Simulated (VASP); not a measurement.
Input of a VASP 6.6.1 run:

File INCAR:

```
PREC = Accurate ; ENCUT = 600
EDIFF = 1E-6 ; ISMEAR = -1
SIGMA = 0.02 ; LREAL = False
LASPH = True ; NELM = 120
ALGO = Normal ; ISIF = 2
LWAVE = False ; LCHARG = False
GGA = PE ; NBANDS = 21
GGA_COMPAT = False
```

File KPOINTS:

```
Automatic mesh
0
Gamma
  6 6 4
```

POSCAR

```
Mg2CdN2
1.0
    3.5528800000      0.0000000000      0.0000000000
   -1.7764400000      3.0768900000      0.0000000000
    0.0000000000      0.0000000000      5.9838300000
Mg Cd N
2 1 2
Direct
    0.6666666667      0.3333333333      0.1534400000
    0.3333333333      0.6666666667      0.8465600000
    0.0000000000      0.0000000000      0.5000000000
    0.6666666667      0.3333333333      0.7722300000
    0.3333333333      0.6666666667      0.2277700000
```

Potentials or basis: VASP PAW PBE potentials, release 64 (Mg, Cd, N).

The run is started by

```sh
$ cat potpaw_PBE.64/Mg/POTCAR potpaw_PBE.64/Cd/POTCAR potpaw_PBE.64/N/POTCAR > POTCAR
$ mpirun -np 1 vasp_std > vasp.out
```

**Question.** Predict the pressure.

**Answer.** -0.5 GPa.

**Question.** Estimate the largest force.

**Answer.** 0.027 eV/Å.

**Question.** What does it give for the band gap on the k mesh?

**Answer.** 0.35 eV (least direct gap 0.68 eV).

Forces on the atoms (eV/Å):
```
Mg   0.000  0.000  0.027
Mg   0.000  0.000 -0.027
Cd   0.000  0.000  0.000
N    0.000  0.000  0.008
N    0.000  0.000 -0.008
```

Caveat: semilocal functionals underestimate gaps, and a narrow one can read as zero. A k mesh can miss the band edges.

The PBE single point behind this (5 atoms in its input) took 35 s of wall time on one MPI rank of Intel Xeon (Emerald Rapids). The host was shared with other jobs, which can slow a run.
